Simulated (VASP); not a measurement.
The system is LaBi2ClO4.

```xyz
8
Lattice="3.9889 0.0000 0.0000 0.0000 3.9889 0.0000 0.0000 0.0000 9.3332" Properties=species:S:1:pos:R:3 pbc="T T T"
Bi    1.9944    1.9944    6.7350
Bi    1.9944    1.9944    2.5981
La    0.0000    0.0000    0.0000
Cl    0.0000    0.0000    4.6666
O     1.9944    0.0000    7.8244
O     1.9944    0.0000    1.5088
O     0.0000    1.9944    7.8244
O     0.0000    1.9944    1.5088
```

* Program: VASP 6.6.1
* Task: relaxation of cell and atoms
* Functional: PBEsol
* Potentials or basis: VASP PAW PBE potentials, release 64 (Bi_d, La, Cl, O)
* Cutoff: 600 eV
* k mesh: 7 × 7 × 3
* Occupations: fermi-dirac, width 0.05 eV
* Spin: no spin polarisation
* Hubbard terms: La f U = 3.0 eV

At the start: pressure -3.5 GPa; volume 18.56 Å³/atom.

Question: Where does the relaxation end?

Answer: Over 14 steps the energy falls by 12.1 meV/atom and the volume is 17.50 Å³/atom (-5.7 %); space group P4/mmm (No. 123, to 0.1 Å) before and after.

Step by step:
```csv
step,energy change (eV),largest force (eV/Å),pressure (GPa),volume (Å³)
1,0.0000,0.2599,-3.47,148.50
2,-0.0018,0.9806,3.55,140.02
3,-0.0527,0.3390,-0.14,144.13
4,-0.0625,0.2172,-0.05,143.39
5,-0.0741,0.2830,0.25,141.36
6,-0.0804,0.2381,0.21,141.11
7,-0.0929,0.1054,0.14,140.35
8,-0.0894,0.1554,0.07,138.82
9,-0.0962,0.0366,0.12,139.73
10,-0.0967,0.0284,-0.02,139.95
11,-0.0969,0.0202,-0.16,140.17
12,-0.0969,0.0229,-0.15,140.12
13,-0.0969,0.0268,0.05,139.95
14,-0.0970,0.0090,0.00,140.01
```

Final structure:
```cif
data_structure
_symmetry_space_group_name_H-M 'P 1'
_symmetry_Int_Tables_number 1
_cell_length_a 3.9409
_cell_length_b 3.9409
_cell_length_c 9.0151
_cell_angle_alpha 90.000
_cell_angle_beta 90.000
_cell_angle_gamma 90.000
_cell_volume 140.01
loop_
_atom_site_label
_atom_site_type_symbol
_atom_site_fract_x
_atom_site_fract_y
_atom_site_fract_z
_atom_site_occupancy
Bi1 Bi 0.50000 0.50000 0.71241 1
Bi2 Bi 0.50000 0.50000 0.28759 1
La1 La 0.00000 0.00000 0.00000 1
Cl1 Cl 0.00000 0.00000 0.50000 1
O1 O 0.50000 0.00000 0.83194 1
O2 O 0.50000 0.00000 0.16806 1
O3 O 0.00000 0.50000 0.83194 1
O4 O 0.00000 0.50000 0.16806 1
```

Caveat: the PAW data sets were made with another functional, which shifts forces and pressure a little.

The PBEsol+U cell relaxation behind this (8 atoms in its input) took 27 min of wall time on one MPI rank of virtual AMD Turin. Command: `mpirun -np 1 vasp_std > vasp.out`. The host was shared, so the time is rough.
